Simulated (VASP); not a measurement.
Set up this calculation in VASP 6.6.1, as the native input.

```yaml
Task: single point
Functional: PBE
Potentials_or_basis: VASP PAW PBE potentials, release 64 (Cd, S)
Cutoff: 500 eV
k_mesh: 6 × 6 × 4
Occupations: gaussian, width 0.01 eV
Spin: no spin polarisation
Dipole_correction: no
Further_INCAR_settings: ALGO = Normal; EDIFF = 1e-06; NBANDS = 26
```

The structure of CdS lies in POSCAR:

```
CdS
1.0
    4.2313932131      0.0000000000      0.0000000000
   -2.1156966065      3.6644935818      0.0000000000
    0.0000000000      0.0000000000      6.8691315847
Cd S
2 2
Direct
    0.3333333333      0.6666666667      0.0000000000
    0.6666666667      0.3333333333      0.5000000000
    0.3333333333      0.6666666667      0.3750000000
    0.6666666667      0.3333333333      0.8750000000
```

These files were run (other wordings do the same):

INCAR

```
SYSTEM = CdS
PREC = Accurate
ENCUT = 500
EDIFF = 1E-6
ISMEAR = 0
SIGMA = 0.01
LREAL = .FALSE.
LASPH = .TRUE.
NELM = 120
ALGO = Normal
ISIF = 2
LWAVE = .FALSE.
LCHARG = .FALSE.
GGA = PE
NBANDS = 26
GGA_COMPAT = .FALSE.
```

KPOINTS

```
regular mesh
0
G
  6 6 4
  0 0 0
```

Potentials or basis: VASP PAW PBE potentials, release 64 (Cd, S).

The run is started by

```bash
$ cat potpaw_PBE.64/Cd/POTCAR potpaw_PBE.64/S/POTCAR > POTCAR
$ mpirun -np 1 vasp_std > vasp.out
```

It gave:

```yaml
Pressure: -0.9 GPa
Largest_force: 0.057 eV/Å
Band_gap_on_the_k_mesh: 1.06 eV
```

Wall time 38 s on 1 thread of Intel(R) Xeon(R) Processor (Emerald Rapids), with other jobs on the host, peak memory 0.23 GiB.
